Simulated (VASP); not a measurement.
# CsBr (P4/mmm) in VASP: single point with PBE

Aim: the single point of CsBr with PBE.

All numbers are computed with VASP 6.6.1; they aren't measurements. Logs are shortened: lines on timing, memory, paths and dates and some standing lists are left out, and cuts for length are marked.

### 1 The cell of the first run

The structure is tetragonal, space group P4/mmm (No. 123). The conventional cell has a = 4.286 Å, b = 4.286 Å, c = 4.157 Å, α = 90.00°, β = 90.00°, γ = 90.00°. Within 4.8 Å of Cs (site symmetry 4/mmm) lie 8 Br at 3.68 Å and 6 Cs at 4.16 to 4.29 Å. Br (site symmetry 4/mmm) has 8 Cs at 3.68 Å and 6 Br at 4.16 to 4.29 Å within 4.8 Å.

### 2 Single point, PBE (strain +0.000 along x and y, -0.030 along z)

Input file INCAR:

```
SYSTEM = CsBr
PREC = Accurate ; ENCUT = 520
EDIFF = 1E-7 ; ISMEAR = 0
SIGMA = 0.05 ; LREAL = .FALSE.
LASPH = .TRUE. ; NELM = 60
ALGO = Normal ; ISIF = 2
LWAVE = .FALSE. ; LCHARG = .FALSE.
GGA = PE ; NBANDS = 15
```

Input file KPOINTS:

```
regular mesh
0
G
  6 6 6
  0 0 0
```

Input file POSCAR:

```
CsBr
1.0
    4.2860000000      0.0000000000      0.0000000000
    0.0000000000      4.2860000000      0.0000000000
    0.0000000000      0.0000000000      4.1574200000
Cs Br
1 1
Direct
    0.0000000000      0.0000000000      0.0000000000
    0.5000000000      0.5000000000      0.5000000000
```

Potentials or basis: VASP PAW PBE potentials, release 64 (Cs_sv, Br).

The run is started by

```sh
cat potpaw_PBE.64/Cs_sv/POTCAR potpaw_PBE.64/Br/POTCAR > POTCAR
mpirun -np 1 vasp_std > vasp.out
```

OUTCAR:

```text
SYSTEM = CsBr
   PREC = Accurate
   ENCUT = 520
   EDIFF = 1E-7
   ISMEAR = 0
   LREAL = .FALSE.
   LASPH = .TRUE.
   NELM = 60
   ISIF = 2
   GGA = PE

 ion  position               nearest neighbor table
   1  0.000  0.000  0.000-
   2  0.500  0.500  0.500-

  LATTYP: Found a simple tetragonal cell.
 ALAT       =     4.2860000000
 C/A-ratio  =     0.9700000000

  Lattice vectors:

 A1 = (   4.2860000000,   0.0000000000,   0.0000000000)
 A2 = (   0.0000000000,   4.2860000000,   0.0000000000)
 A3 = (   0.0000000000,   0.0000000000,   4.1574200000)

Analysis of symmetry for initial positions (statically):
=====================================================================
 Subroutine PRICEL returns:
 Original cell was already a primitive cell.

 Routine SETGRP: Setting up the symmetry group for a
 simple tetragonal supercell.

 Subroutine GETGRP returns: Found 16 space group operations
 (whereof 16 operations were pure point group operations)
 out of a pool of 16 trial point group operations.

The static configuration has the point symmetry D_4h.

Analysis of symmetry for dynamics (positions and initial velocities):
=====================================================================
 Subroutine PRICEL returns:
 Original cell was already a primitive cell.

 Routine SETGRP: Setting up the symmetry group for a
 simple tetragonal supercell.

 Subroutine GETGRP returns: Found 16 space group operations
 (whereof 16 operations were pure point group operations)
 out of a pool of 16 trial point group operations.

The dynamic configuration has the point symmetry D_4h.

 Subroutine INISYM returns: Found 16 space group operations
 (whereof 16 operations are pure point group operations),
 and found     1 'primitive' translations

----------------------------------------------------------------------------------------

                                     Primitive cell

  volume of cell :      76.3710

  direct lattice vectors                    reciprocal lattice vectors
     4.286000000  0.000000000  0.000000000     0.233317779  0.000000000  0.000000000
     0.000000000  4.286000000  0.000000000     0.000000000  0.233317779  0.000000000
     0.000000000  0.000000000  4.157420000     0.000000000  0.000000000  0.240533793

  length of vectors
     4.286000000  4.286000000  4.157420000     0.233317779  0.233317779  0.240533793

  position of ions in fractional coordinates (direct lattice)
     0.000000000  0.000000000  0.000000000
     0.500000000  0.500000000  0.500000000

  ion indices of the primitive-cell ions
   primitive index   ion index
                 1           1
                 2           2

----------------------------------------------------------------------------------------

 KPOINTS: regular mesh

Automatic generation of k-mesh.
 Grid dimensions read from file:
 generate k-points for:    6    6    6

 Generating k-lattice:

  Cartesian coordinates                     Fractional coordinates (reciprocal lattice)
     0.038886296  0.000000000  0.000000000     0.166666667  0.000000000  0.000000000
     0.000000000  0.038886296  0.000000000     0.000000000  0.166666667  0.000000000
     0.000000000  0.000000000  0.040088965     0.000000000  0.000000000  0.166666667

  Length of vectors
     0.038886296  0.038886296  0.040088965

  Shift w.r.t. Gamma in fractional coordinates (k-lattice)
     0.000000000  0.000000000  0.000000000

 Subroutine IBZKPT returns following result:
 ===========================================

 Found     40 irreducible k-points:

 Following reciprocal coordinates:
            Coordinates               Weight
  0.000000  0.000000  0.000000      1.000000
  0.166667  0.000000  0.000000      4.000000
  0.333333  0.000000  0.000000      4.000000
  0.500000  0.000000  0.000000      2.000000
  0.166667  0.166667  0.000000      4.000000
  0.333333  0.166667  0.000000      8.000000
[... 16 lines left out ...]
  0.333333  0.000000  0.333333      8.000000
  0.500000  0.000000  0.333333      4.000000
 [... further k-points ...]
   k-points           NKPTS =     40   k-points in BZ     NKDIM =     40   number of bands    NBANDS=     15
   number of dos      NEDOS =    301   number of ions     NIONS =      2
   total plane-waves  NPLWV =  32768
   dimension x,y,z NGX =    32 NGY =   32 NGZ =   32
   dimension x,y,z NGXF=    64 NGYF=   64 NGZF=   64
   ions per type =               1   1
   NGX,Y,Z   is equivalent  to a cutoff of  12.41, 12.41, 12.80 a.u.
   NGXF,Y,Z  is equivalent  to a cutoff of  24.82, 24.82, 25.59 a.u.
 SYSTEM =  CsBr
   PREC   = accura    normal or accurate (medium, high low for compatibility)
   ISTART =      0    job   : 0-new  1-cont  2-samecut
   ICHARG =      2    charge: 1-file 2-atom 10-const
   ISPIN  =      1    spin polarized calculation?
   LNONCOLLINEAR =      F non collinear calculations
   LSORBIT =      F    spin-orbit coupling
   LASPH  =      T    aspherical Exc in radial PAW
   ENCUT  =  520.0 eV  38.22 Ry    6.18 a.u.   7.97  7.97  7.73*2*pi/ulx,y,z
   NELM   =     60;   NELMIN=  2; NELMDL= -5     # of ELM steps
   EDIFF  = 0.1E-06   stopping-criterion for ELM
   LREAL  =      F    real-space projection
   EDIFFG = 0.1E-05   stopping-criterion for IOM
   NSW    =      0    number of steps for IOM
   IBRION =     -1    ionic relax: 0-MD 1-quasi-New 2-CG
   NFREE  =      0    steps in history (QN), initial steepest desc. (CG)
   ISIF   =      2    stress and relaxation
   ISYM   =      2    0-nonsym 1-usesym 2-fastsym
   POTIM  = 0.5000    time-step for ionic-motion
   TEBEG  =    0.0;   TEEND  =   0.0 temperature during run
   PSTRESS=    0.0 pullay stress
   NELECT =      16.0000    total number of electrons
   NUPDOWN=      -1.0000    fix difference up-down
   EMIN   =  10.00;   EMAX   =-10.00  energy-range for DOS
   EFERMI =   0.00;   METHOD = LEGACY
   ISMEAR =     0;   SIGMA  =   0.05  broadening in eV -4-tet -1-fermi 0-gaus
   EFERMI_NEDOS =   21; number of points for ismear=-14 and -15
   IALGO  =     38    algorithm
   IMIX   =      4    mixing-type and parameters
     AMIX     =   0.40;   BMIX     =  1.00
     AMIX_MAG =   1.60;   BMIX_MAG =  1.00
  volume/ion in A,a.u.               =      38.19       257.69
  Fermi-wavevector in a.u.,A,eV,Ry     =   0.972311  1.837402 12.862807  0.945390
  Thomas-Fermi vector in A             =   2.102600
   LORBIT       =      0    0 simple, 1 ext, 2 COOP (PROOUT), +10 PAW based schemes
   GGA     = PE    functional components
   LHFCALC =     F    Hartree Fock is set to
   AEXX    =    0.0000 exact exchange contribution
   IVDW    =     0    specifies the selected vdW correction
   LEPSILON=     F    determine dielectric tensor
   LRPA    =     F    only Hartree local field effects (RPA)
 non-spin polarized calculation
 Gauss-broadening in eV      SIGMA  =   0.05
  energy-cutoff  :      520.00
  volume of cell :       76.37
 maximum number of plane-waves:      2088
 NGX is ok and might be reduce to    32
   NGX = 15   NGY = 15   NGZ = 15

 number of electron      16.0000000 magnetization

 Free energy of the ion-electron system (eV)
  ---------------------------------------------------
  ext. energy  EPLUGINS =         0.00000000
  ---------------------------------------------------
  free energy    TOTEN  =        -5.98049019 eV

  energy without entropy =       -5.98049019  energy(sigma->0) =       -5.98049019

 E-fermi :   0.2162     XC(G=0):  -8.2110

 val. band max:       -0.0523888652   @ k =   0.0000   0.0000   0.0000
 cond. band min:       4.4818729667   @ k =   0.0000   0.0000   0.0000
 fundamental gap:      4.5342618319
 Fermi energy:         0.2161795135

 k-point     1 :       0.0000    0.0000    0.0000
  band No.  band energies     occupation
      1     -19.8837      2.00000
      2     -12.5473      2.00000
      3      -6.4853      2.00000
      4      -6.4853      2.00000
      5      -6.4115      2.00000
      6      -0.1709      2.00000
      7      -0.1709      2.00000
      8      -0.0524      2.00000
      9       4.4819      0.00000
     10       4.7004      0.00000
     11       4.7906      0.00000
     12       8.9022      0.00000
     13       9.1716      0.00000
     14       9.1716      0.00000
     15      11.8716      0.00000

 k-point     2 :       0.1667    0.0000    0.0000
  band No.  band energies     occupation
      1     -19.8698      2.00000
      2     -12.5549      2.00000
      3      -6.5814      2.00000
      4      -6.4567      2.00000
      5      -6.3857      2.00000
      6      -0.5900      2.00000
      7      -0.2365      2.00000
      8      -0.1044      2.00000
      9       4.9146      0.00000
     10       5.1828      0.00000
     11       5.3338      0.00000
     12       8.8195      0.00000
     13       9.0420      0.00000
     14       9.3129      0.00000
     15      10.5875      0.00000

 k-point     3 :       0.3333    0.0000    0.0000
  band No.  band energies     occupation
      1     -19.8417      2.00000
      2     -12.5720      2.00000
      3      -6.7534      2.00000
      4      -6.3979      2.00000
      5      -6.3328      2.00000
      6      -1.2486      2.00000
      7      -0.3708      2.00000
      8      -0.2117      2.00000
      9       5.3935      0.00000
     10       6.4985      0.00000
     11       6.7861      0.00000
     12       8.8201      0.00000
     13       8.9452      0.00000
     14       8.9714      0.00000
     15       9.6601      0.00000

 k-point     4 :       0.5000    0.0000    0.0000
  band No.  band energies     occupation
      1     -19.8275      2.00000
      2     -12.5815      2.00000
      3      -6.8303      2.00000
      4      -6.3676      2.00000
      5      -6.3057      2.00000
      6      -1.5257      2.00000
      7      -0.4395      2.00000
      8      -0.2670      2.00000
      9       5.7492      0.00000
     10       7.2485      0.00000
     11       7.7682      0.00000
     12       8.2214      0.00000
     13       8.9285      0.00000
     14       8.9846      0.00000
     15       9.8885      0.00000
[... 307 lines left out ...]
 k-point    22 :       0.1667    0.0000    0.3333
  band No.  band energies     occupation
      1     -19.8158      2.00000
      2     -12.5325      2.00000
      3      -6.8713      2.00000
      4      -6.5376      2.00000
      5      -6.3626      2.00000
      6      -1.1331      2.00000
      7      -0.4568      2.00000
      8      -0.3211      2.00000
      9       5.7208      0.00000
     10       6.3184      0.00000
     11       7.1718      0.00000
     12       8.0048      0.00000
     13       8.5917      0.00000
     14       9.0907      0.00000
     15       9.9291      0.00000

 k-point    23 :       0.3333    0.0000    0.3333
  band No.  band energies     occupation
      1     -19.7914      2.00000
      2     -12.4909      2.00000
      3      -6.9729      2.00000
      4      -6.8219      2.00000
      5      -6.3224      2.00000
      6      -0.9590      2.00000
      7      -0.6174      2.00000
      8      -0.2752      2.00000
      9       5.5918      0.00000
     10       5.9811      0.00000
     11       7.3797      0.00000
     12       8.0733      0.00000
     13       8.3011      0.00000
     14       9.1679      0.00000
     15      10.5902      0.00000

 k-point    24 :       0.5000    0.0000    0.3333
  band No.  band energies     occupation
      1     -19.7791      2.00000
      2     -12.4700      2.00000
      3      -6.9969      2.00000
      4      -6.9806      2.00000
      5      -6.3019      2.00000
      6      -0.8987      2.00000
      7      -0.6665      2.00000
      8      -0.2527      2.00000
      9       5.4951      0.00000
     10       5.7056      0.00000
     11       7.3602      0.00000
     12       7.4498      0.00000
     13       8.9198      0.00000
     14      10.5598      0.00000
     15      11.0325      0.00000

 [... further k-points ...]
[... 5 lines left out ...]
  --------------------------------------------------------------------------------------
  -------------------------------------------------------------------------------------
  Total        0.6847100      0.6847100      1.0302712      0.0000000      0.0000000      0.0000000
  in kB       14.3644514     14.3644514     21.6139386      0.0000000      0.0000000      0.0000000
  external PRESSURE =      16.7809472 kB  Pullay stress =       0.0000000 kB

 VOLUME and BASIS-vectors are now :
 -----------------------------------------------------------------------------
  energy-cutoff  :      520.00
  volume of cell :       76.37
      direct lattice vectors                 reciprocal lattice vectors
     4.286000000  0.000000000  0.000000000     0.233317779  0.000000000  0.000000000
     0.000000000  4.286000000  0.000000000     0.000000000  0.233317779  0.000000000
     0.000000000  0.000000000  4.157420000     0.000000000  0.000000000  0.240533793

 POSITION                                       TOTAL-FORCE (eV/Angst)
 -----------------------------------------------------------------------------------
      0.00000      0.00000      0.00000         0.000000      0.000000      0.000000
      2.14300      2.14300      2.07871         0.000000      0.000000      0.000000
 -----------------------------------------------------------------------------------
    total drift:                                0.000000      0.000000     -0.000000

  FREE ENERGIE OF THE ION-ELECTRON SYSTEM (eV)
  ---------------------------------------------------
  free  energy   TOTEN  =        -5.9804901862 eV

  energy  without entropy=       -5.9804901862  energy(sigma->0) =       -5.98049019
```

Wall time 29 s (1 thread of Intel Xeon 6975P-C, shared host); peak memory 0.2 GiB.

Results:

- Free energy: -5.9805 eV
- Pressure: 1.7 GPa
- Band gap on the k mesh: 4.53 eV, direct

Caveat: the cell differs from its parent crystal (strain +0.000 along x and y, -0.030 along z); spin-orbit coupling is left out, which moves the levels of the heavy elements. A k mesh can miss the band edges.
